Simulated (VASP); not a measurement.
Wanted: the native input for a VASP 6.6.1 run.

```
Task                   : single point
Functional             : PBE
Dispersion             : D3(BJ)
Potentials or basis    : VASP PAW PBE potentials, release 64 (O, H, S)
Cutoff                 : 520 eV
k mesh                 : 1 × 1 × 1
Occupations            : fermi-dirac, width 0.05 eV
Spin                   : no spin polarisation
Dipole correction      : no
Further INCAR settings : ALGO = Normal; EDIFF = 1e-06; NBANDS = 44
```

The structure of H14SO6 lies in POSCAR:

```
H14SO6
1.0
    6.4150690000      0.0000000000      0.0000000000
    0.0000000000      6.4150690000      0.0000000000
    0.0000000000      0.0000000000      6.4150690000
O H S
6 14 1
Direct
    0.3882732984      0.3001838328      0.4153501700
    0.3948515597      0.8335685867      0.5237044216
    0.1416664419      0.2325929776      0.7550659237
    1.0345329099      0.4372517271      0.1615882853
    0.8477539369     -0.0212780252      0.9475502134
    0.8839655505      0.8444492179      0.3866988804
    0.3026623720      0.3352886773      0.2866064262
    0.4588259300      0.4291614011      0.4768304129
    0.4349758358      0.9562796597      0.4530894368
    0.2499895169      0.8223606013      0.4840322060
    0.2744475547      0.2026946242      0.7041857227
    0.0407789846      0.2283529608      0.6486757976
    0.9202862822      0.5347721123      0.2187661582
    1.0518359195      0.4561135664      0.0124862258
    0.7598515308      0.0754317685      1.0073157436
    0.9584620212      0.0617140673      0.9089068255
    0.8736928629      0.8440906871      0.2372227017
    0.7514962037      0.8953761838      0.4135263393
    0.6076629885      0.6582781884      0.7403973363
    0.3633943766      0.5523401229      0.8399130235
    0.5610539809      0.5096437778      0.8797878869
```

One way to write it, as run:

INCAR

```
SYSTEM = H14SO6
PREC = Accurate
ENCUT = 520
EDIFF = 1E-6
ISMEAR = -1
SIGMA = 0.05
LREAL = .False.
LASPH = .True.
NELM = 120
ALGO = Normal
ISIF = 2
LWAVE = .False.
LCHARG = .False.
GGA = PE
IVDW = 12
NBANDS = 44
GGA_COMPAT = .False.
```

KPOINTS

```
Automatic mesh
0
Gamma
  1 1 1
  0 0 0
```

Potentials or basis: VASP PAW PBE potentials, release 64 (O, H, S).

The run is started by

```bash
$ cat potpaw_PBE.64/O/POTCAR potpaw_PBE.64/H/POTCAR potpaw_PBE.64/S/POTCAR > POTCAR
$ mpirun -np 1 vasp_gam > vasp.out
```

Results of the run:

* Pressure: 2.1 GPa
* Largest force: 3.693 eV/Å
* Dispersion energy per atom: -0.033 eV

Caveat: the k points lie up to 0.98 Å⁻¹ apart, too coarse for converged energies, forces and pressures.

Run time: 22 s on 1 thread of Intel Xeon 8481C, on a shared host, peak memory 0.31 GiB.
